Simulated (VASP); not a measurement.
# MgS (Fm-3m) in VASP: further runs, part 2 of 2

VASP 6.6.1. Earlier steps stand in the parts before.

### Step 3. Dielectric tensor, PBE

File INCAR:

```
SYSTEM = MgS
PREC     = Accurate       ! precision mode
ENCUT    = 520            ! plane-wave cutoff, eV
EDIFF    = 1E-8           ! SCF threshold, eV
ISMEAR   = 0              ! smearing method
SIGMA    = 0.01           ! smearing width, eV
LREAL    = .False.        ! projectors in reciprocal space
LASPH    = .True.         ! aspherical terms in the spheres
NELM     = 120            ! most SCF steps
ALGO     = Normal         ! electronic algorithm
ISIF     = 2              ! what is computed and relaxed
LWAVE    = .False.        ! write WAVECAR
LCHARG   = .False.        ! write CHGCAR
GGA      = PE             ! functional
LEPSILON = .True.         ! dielectric tensor by DFPT
GGA_COMPAT= .False.
```

File KPOINTS:

```
Automatic mesh
0
Gamma
  6 6 6
  0 0 0
```

File POSCAR:

```
MgS
1.0
    0.0000000000      2.6016500000      2.6016500000
    2.6016500000      0.0000000000      2.6016500000
    2.6016500000      2.6016500000      0.0000000000
Mg S
1 1
Direct
    0.0000000000      0.0000000000      0.0000000000
    0.5000000000      0.5000000000      0.5000000000
```

Potentials or basis: VASP PAW PBE potentials, release 64 (Mg, S).

On the command line:

```
$ cat potpaw_PBE.64/Mg/POTCAR potpaw_PBE.64/S/POTCAR > POTCAR
$ mpirun -np 1 vasp_std > vasp.out
```

OUTCAR:

```text
SYSTEM = MgS
   PREC = Accurate
   ENCUT = 520
   EDIFF = 1E-8
   ISMEAR = 0
   LREAL = .False.
   LASPH = .True.
   NELM = 120
   ISIF = 2
   GGA = PE
   LEPSILON = .True.

 ion  position               nearest neighbor table
   1  0.000  0.000  0.000-   2 2.60   2 2.60   2 2.60   2 2.60   2 2.60   2 2.60
   2  0.500  0.500  0.500-   1 2.60   1 2.60   1 2.60   1 2.60   1 2.60   1 2.60

  LATTYP: Found a face centered cubic cell.
 ALAT       =     5.2033000000

  Lattice vectors:

 A1 = (   0.0000000000,   2.6016500000,   2.6016500000)
 A2 = (   2.6016500000,   0.0000000000,   2.6016500000)
 A3 = (   2.6016500000,   2.6016500000,   0.0000000000)

Analysis of symmetry for initial positions (statically):
=====================================================================
 Subroutine PRICEL returns:
 Original cell was already a primitive cell.

 Routine SETGRP: Setting up the symmetry group for a
 face centered cubic supercell.

 Subroutine GETGRP returns: Found 48 space group operations
 (whereof 48 operations were pure point group operations)
 out of a pool of 48 trial point group operations.

The static configuration has the point symmetry O_h .

Analysis of symmetry for dynamics (positions and initial velocities):
=====================================================================
 Subroutine PRICEL returns:
 Original cell was already a primitive cell.

 Routine SETGRP: Setting up the symmetry group for a
 face centered cubic supercell.

 Subroutine GETGRP returns: Found 48 space group operations
 (whereof 48 operations were pure point group operations)
 out of a pool of 48 trial point group operations.

The dynamic configuration has the point symmetry O_h .

[... 343 lines left out ...]

 HEAD OF MICROSCOPIC STATIC DIELECTRIC TENSOR (INDEPENDENT PARTICLE, excluding Hartree and local field effects)
 ------------------------------------------------------
           6.110600    -0.000000     0.000000
          -0.000000     6.110600    -0.000000
           0.000000    -0.000000     6.110600
 ------------------------------------------------------

 Free energy of the ion-electron system (eV)
  ---------------------------------------------------
  ---------------------------------------------------
  free energy    TOTEN  =        -0.49343163 eV

  energy without entropy =       -0.49343163

------------------------ aborting loop because EDIFF is reached ----------------------------------------

--------------------------------------- Ionic step        2  -------------------------------------------

------------------------ aborting loop because EDIFF is reached ----------------------------------------

--------------------------------------- Ionic step        3  -------------------------------------------

 Free energy of the ion-electron system (eV)
  ---------------------------------------------------
  ---------------------------------------------------
  free energy    TOTEN  =        -0.49343161 eV

  energy without entropy =       -0.49343161

------------------------ aborting loop because EDIFF is reached ----------------------------------------

 PIEZOELECTRIC TENSOR FIELD DIRECTION 3  (e Angst)
 -----------------------------------------------------------------------------
     0.00053  0.00000 -0.00000           (  0.00000  0.00000 -0.00000)
     0.00000  0.00053  0.00000           (  0.00000  0.00000  0.00000)
    -0.00000 -0.00000 -0.00206           ( -0.00000  0.00000  0.00000)

 PIEZOELECTRIC TENSOR FIELD DIRECTION 3  (C/m^2)
 -----------------------------------------------------------------------------
     0.00024  0.00000 -0.00000
     0.00000  0.00024  0.00000
    -0.00000 -0.00000 -0.00094

 MACROSCOPIC STATIC DIELECTRIC TENSOR (including local field effects in DFT)
 ------------------------------------------------------
           5.577226     0.000000     0.000000
           0.000000     5.577226     0.000000
          -0.000000    -0.000000     5.577226
 ------------------------------------------------------

 PIEZOELECTRIC TENSOR (including local field effects)  for field in x, y, z        (e  Angst)
          XX          YY          ZZ          XY          YZ          ZX
  --------------------------------------------------------------------------------
  x     0.00000     0.00000     0.00000     0.00000     0.00000     0.00000
  y     0.00000     0.00000     0.00000     0.00000     0.00000     0.00000
  z     0.00000     0.00000     0.00000     0.00000     0.00000     0.00000

 PIEZOELECTRIC TENSOR (including local field effects)  for field in x, y, z        (C/m^2)
          XX          YY          ZZ          XY          YZ          ZX
  --------------------------------------------------------------------------------
  x     0.00000     0.00000     0.00000     0.00000     0.00000     0.00000
  y     0.00000     0.00000     0.00000     0.00000     0.00000     0.00000
  z     0.00000     0.00000     0.00000     0.00000     0.00000     0.00000

 BORN EFFECTIVE CHARGES (including local field effects) (in |e|, cummulative output)
 ---------------------------------------------------------------------------------
 ion    1
    1     2.35889    -0.00000     0.00000
    2    -0.00000     2.35889    -0.00000
    3    -0.00000    -0.00000     2.35889
 ion    2
    1    -2.35889     0.00000    -0.00000
    2     0.00000    -2.35889     0.00000
    3     0.00000     0.00000    -2.35889
```

OSZICAR:

```text
[... 13 lines left out ...]
RMM:   5    -0.493190878342E+00   -0.18037E-01   -0.11634E-03   751   0.291E-01    0.684E-02
RMM:   6    -0.492942593107E+00    0.24829E-03   -0.13766E-05   812   0.333E-02    0.537E-02
RMM:   7    -0.493182857229E+00   -0.24026E-03   -0.74243E-05   757   0.533E-02    0.910E-03
RMM:   8    -0.493413196505E+00   -0.23034E-03   -0.58682E-06   779   0.167E-02    0.327E-03
RMM:   9    -0.493396953617E+00    0.16243E-04   -0.39753E-08   830   0.315E-03    0.805E-04
RMM:  10    -0.493431218474E+00   -0.34265E-04    0.68977E-07   810   0.887E-04    0.194E-04
RMM:  11    -0.493429703544E+00    0.15149E-05    0.27115E-07   784   0.173E-04    0.823E-05
RMM:  12    -0.493431707297E+00   -0.20038E-05    0.60345E-07   496   0.708E-05    0.129E-05
RMM:  13    -0.493431607174E+00    0.10012E-06   -0.63322E-10   228   0.484E-05    0.355E-06
```

stdout:

```text
POSCAR found type information on POSCAR MgS
 POSCAR found :  2 types and       2 ions
 scaLAPACK will be used
 LDA part: xc-table for (Slater+PW92), standard interpolation
 POSCAR, INCAR and KPOINTS ok, starting setup
 FFT: planning ... GRIDC
 FFT: planning ... GRID_SOFT
 FFT: planning ... GRID
 WAVECAR not read
 entering main loop
 Linear response reoptimize wavefunctions to high precision
 Linear response G [H, r] |phi>, progress :
  Direction:   1
 Linear response G [H, r] |phi>, progress :
  Direction:   2
 Linear response G [H, r] |phi>, progress :
  Direction:   3
 Linear response to external field (no local field effect), progress :
  Direction:   1
 dielectric tensor                  component  1 :     7.139     2.764     0.526
 Linear response to external field (no local field effect), progress :
  Direction:   2
 dielectric tensor                  component  2 :     2.764     7.106    -0.575
 Linear response to external field (no local field effect), progress :
  Direction:   3
 dielectric tensor                  component  3 :     0.526    -0.575     4.088
 Linear response to external field, progress :
  Direction:   1
 dielectric tensor                  component  1 :     5.577     1.935     0.445
 Linear response to external field, progress :
  Direction:   2
 dielectric tensor                  component  2 :     1.864     5.577    -0.382
 Linear response to external field, progress :
  Direction:   3
 dielectric tensor                  component  3 :     0.315     1.068     5.577
 Born effective charges drift removed
```

It took 73 s on 1 thread of Intel Xeon 8481C, shared host; peak memory 0.17 GiB.

Results:

```yaml
Band_gap_on_the_k_mesh: 2.77 eV (least direct gap 3.71 eV)
Electronic_dielectric_tensor_diagonal: 5.58
Born_charges_mean_of_the_diagonal: Mg +2.36; S -2.36 e
```

Levels at points of the mesh, in eV from the valence-band top:
```
           k point  band 2  band 3  band 4  band 5  band 6  band 7
(0.00, 0.00, 0.00)    0.00    0.00    0.00    3.71    7.95    7.95
(0.50, 0.00, 0.00)   -4.83   -0.59   -0.59    4.55    6.91    6.91
(0.50, 0.50, 0.00)   -4.19   -1.68   -1.68    2.77    4.39   12.00
```

Electronic dielectric tensor:
```
5.58 0.00 0.00
0.00 5.58 0.00
0.00 0.00 5.58
```

Born effective charge tensors (e):
atom 1, Mg
```
2.36 0.00 0.00
0.00 2.36 0.00
0.00 0.00 2.36
```
atom 2, S
```
-2.36  0.00  0.00
 0.00 -2.36  0.00
 0.00  0.00 -2.36
```

A k mesh can miss the band edges.
